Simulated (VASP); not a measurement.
Input of a VASP 6.6.1 run:

Contents of INCAR:

```
SYSTEM = CdTe
PREC = Accurate ; ENCUT = 400
EDIFF = 1E-6 ; ISMEAR = 0
SIGMA = 0.05 ; LREAL = .False.
LASPH = .True. ; NELM = 120
ALGO = Normal ; ISIF = 2
LWAVE = .False. ; LCHARG = .True.
LDIPOL = .True. ; IDIPOL = 3
DIPOL = 0.5 0.5 0.390 ; GGA = PE
IVDW = 12 ; LELF = .True.
LVHAR = .True. ; LVACPOTAV = .True.
NBANDS = 26 ; GGA_COMPAT = .False.
NELMDL = -8
```

Contents of KPOINTS:

```
Automatic mesh
0
Gamma
  6 6 1
  0 0 0
```

Contents of POSCAR:

```
CdTe
1.0
    4.6795476115      0.0000000000      0.0000000000
   -2.3397738057      4.0526071098      0.0000000000
    0.0000000000      0.0000000000     18.5598975116
Cd Te
2 2
Direct
    0.3333333333      0.6666666667      0.2710116666
    0.2222222222      1.6666666667      0.5366353723
    0.6666666667      0.3333333333      0.2424582354
    0.5555555556      1.3333333333      0.5080819412
```

Potentials or basis: VASP PAW PBE potentials, release 64 (Cd, Te).

Run with:

```sh
$ cat potpaw_PBE.64/Cd/POTCAR potpaw_PBE.64/Te/POTCAR > POTCAR
$ mpirun -np 1 vasp_std > vasp.out
```

Problem. What does it give for the largest force?

Solution. 0.079 eV/Å.

Problem. What does it give for the band gap on the k mesh?

Solution. 0.57 eV.

Forces in eV/Å, atoms in the order of the input:
```
Cd   0.003 -0.001  0.069
Cd   0.001 -0.001  0.002
Te   0.012  0.000  0.007
Te  -0.015  0.003 -0.077
```

Caveat: the cell differs from its parent crystal (layers slid over each other); semilocal functionals underestimate gaps, and a narrow one can read as zero; spin-orbit coupling is left out, which moves the levels of the heavy elements.

Timing: the PBE+D3(BJ) single point behind this (4 atoms in its input) needed 8.1 min on one MPI rank of AMD EPYC 7R13. The host was shared, so the time is rough.
